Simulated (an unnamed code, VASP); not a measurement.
## Two plane-wave programs on HfSiO4

```
Hf Si O
1.0
     6.64653    0.00000    0.00000
     0.00000    6.64653    0.00000
     0.00000    0.00000   12.02947
Hf Si O
8 8 32
Cartesian
  0.0000 0.0000 0.0000
  3.3233 3.3233 3.0074
  0.0000 3.3233 1.5037
  3.3233 0.0000 4.5111
  0.0000 0.0000 6.0147
  3.3233 3.3233 9.0221
  0.0000 3.3233 7.5184
  3.3233 0.0000 10.5258
  0.0000 3.3233 4.5111
  3.3233 0.0000 1.5037
  0.0000 0.0000 3.0074
  3.3233 3.3233 0.0000
  0.0000 3.3233 10.5258
  3.3233 0.0000 7.5184
  0.0000 0.0000 9.0221
  3.3233 3.3233 6.0147
  0.0000 5.4224 1.9182
  3.3233 2.0991 4.9255
  1.2242 3.3233 3.4218
  4.5474 0.0000 0.4145
  2.0991 0.0000 0.4145
  5.4224 3.3233 3.4218
  0.0000 1.2242 1.9182
  3.3233 4.5474 4.9255
  2.0991 3.3233 1.0892
  5.4224 0.0000 4.0966
  0.0000 4.5474 5.6003
  3.3233 1.2242 2.5929
  0.0000 2.0991 5.6003
  3.3233 5.4224 2.5929
  1.2242 0.0000 4.0966
  4.5474 3.3233 1.0892
  0.0000 5.4224 7.9329
  3.3233 2.0991 10.9403
  1.2242 3.3233 9.4366
  4.5474 0.0000 6.4292
  2.0991 0.0000 6.4292
  5.4224 3.3233 9.4366
  0.0000 1.2242 7.9329
  3.3233 4.5474 10.9403
  2.0991 3.3233 7.1039
  5.4224 0.0000 10.1113
  0.0000 4.5474 11.6150
  3.3233 1.2242 8.6076
  0.0000 2.0991 11.6150
  3.3233 5.4224 8.6076
  1.2242 0.0000 10.1113
  4.5474 3.3233 7.1039
```

Alike in both runs: task single point; functional PBE; k mesh 2 × 2 × 1; occupations fermi-dirac, width 0.01 eV; no spin polarisation.

|  | VASP | unnamed code |
| --- | --- | --- |
| version | VASP 6.6.1 | unnamed code |
| potentials or method | VASP PAW PBE potentials, release 64 (Hf_pv, Si, O) | plane-wave PAW DFT |
| plane-wave cutoff (eV) | 600 | 420 |
| valence electrons in the cell | 304 | 432 |

```tsv
	VASP	unnamed code	unnamed code less VASP
gap on the k mesh at the Fermi level (eV)	5.27	5.33	+0.058
rms of the force components (eV/Å)	0.077	0.008	-0.0682
```

VASP's potentials hold 304 valence electrons a cell and the unnamed code's 432, so a difference there can come from the potentials and not from the codes.

The k mesh is coarse, so the values compare programs but aren't converged. Neither program's run includes spin-orbit coupling.

Time and hardware:

- unnamed code: 3.4 s of wall time on 1 NVIDIA H100 GPU, with 4 threads of an AMD EPYC 7R13 (Zen 3).

Each run was timed once on a shared host, so it is rough. A time includes anything else that the run computed. The unnamed code was a development build. These times show the scale of the cost.
